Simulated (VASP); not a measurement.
# SnO2 (C2/m) in VASP: single point with LDA

Aim: the single point of SnO2 with LDA.

All numbers are computed with VASP 6.6.1; they aren't measurements. Logs are shortened: lines on timing, memory, paths and dates and some standing lists are left out, and cuts for length are marked.

### 1 The cell of the first run

It takes space group C2/m (No. 12, monoclinic). Conventional cell: a = 5.334 Å, b = 3.336 Å, c = 4.452 Å, α = 90.00°, β = 113.54°, γ = 90.00°. Within 2.7 Å of Sn (site symmetry 2/m) lie 6 O at 2.02 to 2.12 Å. O (site symmetry m) has 3 Sn at 2.02 to 2.12 Å and 6 O at 2.62 to 2.87 Å within 2.9 Å.

### 2 Single point, LDA (strain +0.0400 x Voigt [1, -1, 0, 0, 0, 0])

Input file INCAR:

```
PREC = Accurate
ENCUT = 520
EDIFF = 1E-7
ISMEAR = 0
SIGMA = 0.05
LREAL = F
LASPH = T
NELM = 100
ALGO = Normal
ISIF = 2
LWAVE = F
LCHARG = T
LELF = T
LVHAR = T
NBANDS = 20
```

Input file KPOINTS:

```
Automatic mesh
0
Gamma
  12 12 12
```

Input file POSCAR:

```
SnO2
1.0
    1.6680723193      0.8889803100      4.0813809037
   -1.6680723193      0.8889803100      4.0813809037
    0.0000000000     -1.7779606201      4.0813809037
Sn O
1 2
Direct
    0.5000000000      0.5000000000      0.5000000000
    0.2451905456      0.2451905456      0.2451905456
    0.7548094544      0.7548094544      0.7548094544
```

Potentials or basis: VASP PAW LDA potentials, release 64 (Sn_d, O).

Started as:

```bash
$ cat potpaw_LDA.64/Sn_d/POTCAR potpaw_LDA.64/O/POTCAR > POTCAR
$ mpirun -np 1 vasp_std > vasp.out
```

OUTCAR:

```text
PREC = Accurate
   ENCUT = 520
   EDIFF = 1E-7
   ISMEAR = 0
   LREAL = F
   LASPH = T
   NELM = 100
   ISIF = 2

 ion  position               nearest neighbor table
   1  0.500  0.500  0.500-   2 2.02   3 2.02   2 2.12   2 2.12   3 2.12   3 2.12
   2  0.245  0.245  0.245-   1 2.02   1 2.12   1 2.12
   3  0.755  0.755  0.755-   1 2.02   1 2.12   1 2.12

  LATTYP: Found a base centered monoclinic cell.
 ALAT       =     5.3338818602
 B/A-ratio  =     0.6254627916
 C/A-ratio  =     0.8346327831
 COS(beta)  =    -0.3993772352

  Lattice vectors:

 A1 = (   1.6680723193,   2.6669409301,   0.0000000000)
 A2 = (  -1.6680723193,   2.6669409301,   0.0000000000)
 A3 = (   0.0000000000,  -1.7779606201,   4.0813809037)

Analysis of symmetry for initial positions (statically):
=====================================================================
 Subroutine PRICEL returns:
 Original cell was already a primitive cell.

 Routine SETGRP: Setting up the symmetry group for a
 base centered monoclinic supercell.

 Subroutine GETGRP returns: Found  4 space group operations
 (whereof  4 operations were pure point group operations)
 out of a pool of  4 trial point group operations.

The static configuration has the point symmetry C_2h.

Analysis of symmetry for dynamics (positions and initial velocities):
=====================================================================
 Subroutine PRICEL returns:
 Original cell was already a primitive cell.

 Routine SETGRP: Setting up the symmetry group for a
 base centered monoclinic supercell.

 Subroutine GETGRP returns: Found  4 space group operations
 (whereof  4 operations were pure point group operations)
 out of a pool of  4 trial point group operations.

The dynamic configuration has the point symmetry C_2h.

 Subroutine INISYM returns: Found  4 space group operations
 (whereof  4 operations are pure point group operations),
 and found     1 'primitive' translations

----------------------------------------------------------------------------------------

                                     Primitive cell

  volume of cell :      36.3133

  direct lattice vectors                    reciprocal lattice vectors
     1.668072319  0.888980310  4.081380904     0.299747196  0.187480718  0.081671704
    -1.668072319  0.888980310  4.081380904    -0.299747196  0.187480718  0.081671704
     0.000000000 -1.777960620  4.081380904     0.000000000 -0.374961436  0.081671704

  length of vectors
     4.497824067  4.497824067  4.451832662     0.362860398  0.362860398  0.383752975

  position of ions in fractional coordinates (direct lattice)
     0.500000000  0.500000000  0.500000000
     0.245190546  0.245190546  0.245190546
     0.754809454  0.754809454  0.754809454

  ion indices of the primitive-cell ions
   primitive index   ion index
                 1           1
                 2           2
                 3           3

----------------------------------------------------------------------------------------

 KPOINTS: Automatic mesh

Automatic generation of k-mesh.
 Grid dimensions read from file:
 generate k-points for:   12   12   12

 Generating k-lattice:

  Cartesian coordinates                     Fractional coordinates (reciprocal lattice)
     0.024978933  0.015623393  0.006805975     0.083333333 -0.000000000  0.000000000
    -0.024978933  0.015623393  0.006805975    -0.000000000  0.083333333  0.000000000
     0.000000000 -0.031246786  0.006805975     0.000000000  0.000000000  0.083333333

  Length of vectors
     0.030238366  0.030238366  0.031979415

  Shift w.r.t. Gamma in fractional coordinates (k-lattice)
     0.000000000  0.000000000  0.000000000

 Subroutine IBZKPT returns following result:
 ===========================================

 Found    476 irreducible k-points:

 Following reciprocal coordinates:
            Coordinates               Weight
  0.000000  0.000000  0.000000      1.000000
  0.083333 -0.000000 -0.000000      4.000000
  0.166667 -0.000000 -0.000000      4.000000
  0.250000 -0.000000 -0.000000      4.000000
  0.333333 -0.000000 -0.000000      4.000000
  0.416667 -0.000000  0.000000      4.000000
[... 16 lines left out ...]
  0.500000  0.166667 -0.000000      4.000000
 -0.416667  0.166667  0.000000      4.000000
 [... further k-points ...]
   k-points           NKPTS =    476   k-points in BZ     NKDIM =    476   number of bands    NBANDS=     20
   number of dos      NEDOS =    301   number of ions     NIONS =      3
   total plane-waves  NPLWV =  46656
   dimension x,y,z NGX =    36 NGY =   36 NGZ =   36
   dimension x,y,z NGXF=    72 NGYF=   72 NGZF=   72
   ions per type =               1   2
   NGX,Y,Z   is equivalent  to a cutoff of  13.31, 13.31, 13.44 a.u.
   NGXF,Y,Z  is equivalent  to a cutoff of  26.61, 26.61, 26.89 a.u.
 SYSTEM =  unknown system
   PREC   = accura    normal or accurate (medium, high low for compatibility)
   ISTART =      0    job   : 0-new  1-cont  2-samecut
   ICHARG =      2    charge: 1-file 2-atom 10-const
   ISPIN  =      1    spin polarized calculation?
   LNONCOLLINEAR =      F non collinear calculations
   LSORBIT =      F    spin-orbit coupling
   LASPH  =      T    aspherical Exc in radial PAW
   ENCUT  =  520.0 eV  38.22 Ry    6.18 a.u.   8.36  8.36  8.28*2*pi/ulx,y,z
   NELM   =    100;   NELMIN=  2; NELMDL= -5     # of ELM steps
   EDIFF  = 0.1E-06   stopping-criterion for ELM
   LREAL  =      F    real-space projection
   EDIFFG = 0.1E-05   stopping-criterion for IOM
   NSW    =      0    number of steps for IOM
   IBRION =     -1    ionic relax: 0-MD 1-quasi-New 2-CG
   NFREE  =      0    steps in history (QN), initial steepest desc. (CG)
   ISIF   =      2    stress and relaxation
   ISYM   =      2    0-nonsym 1-usesym 2-fastsym
   POTIM  = 0.5000    time-step for ionic-motion
   TEBEG  =    0.0;   TEEND  =   0.0 temperature during run
   PSTRESS=    0.0 pullay stress
   NELECT =      26.0000    total number of electrons
   NUPDOWN=      -1.0000    fix difference up-down
   EMIN   =  10.00;   EMAX   =-10.00  energy-range for DOS
   EFERMI =   0.00;   METHOD = LEGACY
   ISMEAR =     0;   SIGMA  =   0.05  broadening in eV -4-tet -1-fermi 0-gaus
   EFERMI_NEDOS =   21; number of points for ismear=-14 and -15
   IALGO  =     38    algorithm
   IMIX   =      4    mixing-type and parameters
     AMIX     =   0.40;   BMIX     =  1.00
     AMIX_MAG =   1.60;   BMIX_MAG =  1.00
  volume/ion in A,a.u.               =      12.10        81.68
  Fermi-wavevector in a.u.,A,eV,Ry     =   1.464572  2.767640 29.184116  2.144972
  Thomas-Fermi vector in A             =   2.580532
   LORBIT       =      0    0 simple, 1 ext, 2 COOP (PROOUT), +10 PAW based schemes
   GGA     = CA    functional components
   LHFCALC =     F    Hartree Fock is set to
   AEXX    =    0.0000 exact exchange contribution
   IVDW    =     0    specifies the selected vdW correction
   LEPSILON=     F    determine dielectric tensor
   LRPA    =     F    only Hartree local field effects (RPA)
 non-spin polarized calculation
 Gauss-broadening in eV      SIGMA  =   0.05
  energy-cutoff  :      520.00
  volume of cell :       36.31
 maximum number of plane-waves:       991
 NGX is ok and might be reduce to    36

 number of electron      26.0000000 magnetization

 Free energy of the ion-electron system (eV)
  ---------------------------------------------------
  ext. energy  EPLUGINS =         0.00000000
  ---------------------------------------------------
  free energy    TOTEN  =       -20.47139418 eV

  energy without entropy =      -20.47139418  energy(sigma->0) =      -20.47139418

 E-fermi :   5.8470     XC(G=0): -11.6943

 val. band max:        5.5974677678   @ k =   0.5000  -0.0000   0.5000
 cond. band min:       7.1123436089   @ k =   0.0000   0.0000   0.0000
 fundamental gap:      1.5148758410
 Fermi energy:         5.8470406185

 k-point     1 :       0.0000    0.0000    0.0000
  band No.  band energies     occupation
      1     -14.8303      2.00000
      2     -14.5062      2.00000
      3     -14.3883      2.00000
      4     -14.2225      2.00000
      5     -14.1927      2.00000
      6     -12.9094      2.00000
[... 12 lines left out ...]
     19      21.5766      0.00000
     20      23.1000      0.00000

 k-point     2 :       0.0833   -0.0000   -0.0000
  band No.  band energies     occupation
      1     -14.8063      2.00000
      2     -14.5340      2.00000
      3     -14.3902      2.00000
      4     -14.2285      2.00000
      5     -14.2018      2.00000
      6     -12.8590      2.00000
[... 12 lines left out ...]
     19      20.8967      0.00000
     20      22.7192      0.00000

 k-point     3 :       0.1667   -0.0000   -0.0000
  band No.  band energies     occupation
      1     -14.8326      2.00000
      2     -14.5485      2.00000
      3     -14.3736      2.00000
      4     -14.2492      2.00000
      5     -14.2029      2.00000
      6     -12.6999      2.00000
[... 12 lines left out ...]
     19      20.0758      0.00000
     20      22.7572      0.00000

 k-point     4 :       0.2500   -0.0000   -0.0000
  band No.  band energies     occupation
      1     -15.0038      2.00000
      2     -14.4491      2.00000
      3     -14.3551      2.00000
      4     -14.2619      2.00000
      5     -14.1832      2.00000
      6     -12.4236      2.00000
[... 429 lines left out ...]
 k-point    23 :       0.5000    0.1667   -0.0000
  band No.  band energies     occupation
      1     -15.2388      2.00000
      2     -14.5310      2.00000
      3     -14.3275      2.00000
      4     -14.2463      2.00000
      5     -14.1018      2.00000
      6     -11.2755      2.00000
[... 12 lines left out ...]
     19      19.9045      0.00000
     20      20.6820      0.00000

 k-point    24 :      -0.4167    0.1667    0.0000
  band No.  band energies     occupation
      1     -15.2349      2.00000
      2     -14.5723      2.00000
      3     -14.3301      2.00000
      4     -14.2057      2.00000
      5     -14.1361      2.00000
      6     -11.0572      2.00000
[... 12 lines left out ...]
     19      19.7297      0.00000
     20      21.0749      0.00000

 [... further k-points ...]

------------------------ aborting loop because EDIFF is reached ----------------------------------------

  FORCE on cell =-STRESS in cart. coord.  units (eV):
  Direction    XX          YY          ZZ          XY          YZ          ZX
  --------------------------------------------------------------------------------------
  -------------------------------------------------------------------------------------
  Total       -1.5381435      2.8384461      0.2198491      0.0000000     -0.1265806      0.0000000
  in kB      -67.8644046    125.2350328      9.6999579      0.0000000     -5.5848612      0.0000000
  external PRESSURE =      22.3568621 kB  Pullay stress =       0.0000000 kB

 VOLUME and BASIS-vectors are now :
 -----------------------------------------------------------------------------
  energy-cutoff  :      520.00
  volume of cell :       36.31
      direct lattice vectors                 reciprocal lattice vectors
     1.668072319  0.888980310  4.081380904     0.299747196  0.187480718  0.081671704
    -1.668072319  0.888980310  4.081380904    -0.299747196  0.187480718  0.081671704
     0.000000000 -1.777960620  4.081380904     0.000000000 -0.374961436  0.081671704

 POSITION                                       TOTAL-FORCE (eV/Angst)
 -----------------------------------------------------------------------------------
      0.00000     -0.00000      6.12207         0.000000      0.000000     -0.000000
      0.00000     -0.00000      3.00215        -0.000000     -0.249680      0.122766
      0.00000     -0.00000      9.24199        -0.000000      0.249680     -0.122766
 -----------------------------------------------------------------------------------
    total drift:                                0.000000     -0.000000      0.000000

  FREE ENERGIE OF THE ION-ELECTRON SYSTEM (eV)
  ---------------------------------------------------
  free  energy   TOTEN  =       -20.4713941809 eV

  energy  without entropy=      -20.4713941809  energy(sigma->0) =      -20.47139418
```

It took 5.1 min on 1 thread of Intel Xeon 6975P-C (Granite Rapids), shared host; peak memory 0.42 GiB.

Results:

| Quantity | Value |
| --- | --- |
| Free energy | -20.4714 eV |
| Pressure | 2.2 GPa |
| Largest force | 0.278 eV/Å |
| Band gap on the k mesh | 1.51 eV (least direct gap 1.54 eV) |

Forces on the atoms (eV/Å):
```
Sn   0.000  0.000  0.000
O    0.000 -0.250  0.123
O    0.000  0.250 -0.123
```

Levels at points of the mesh, in eV from the valence-band top:
```
           k point  band 11  band 12  band 13  band 14  band 15  band 16
(0.00, 0.00, 0.00)    -1.61    -1.38    -0.03     1.51     5.07     9.77
(0.50, 0.00, 0.00)    -2.22    -1.41    -1.07     5.53     8.08     9.29
(0.50, 0.50, 0.00)    -1.01    -0.83    -0.34     4.38     6.10    11.06
(0.00, 0.00, 0.50)    -2.25    -1.43    -1.42     5.29     7.24    10.21
(0.50, 0.00, 0.50)    -1.26    -0.57     0.00     4.89     6.86    10.58
(0.50, 0.50, 0.50)    -1.84    -1.40    -1.14     3.73     5.76    10.40
```

Caveat: the cell differs from its parent crystal (strain +0.0400 x Voigt [1, -1, 0, 0, 0, 0]); the stress differs along the axes, from -7 to 13 GPa; spin-orbit coupling is left out, which moves the levels of the heavy elements. A k mesh can miss the band edges.
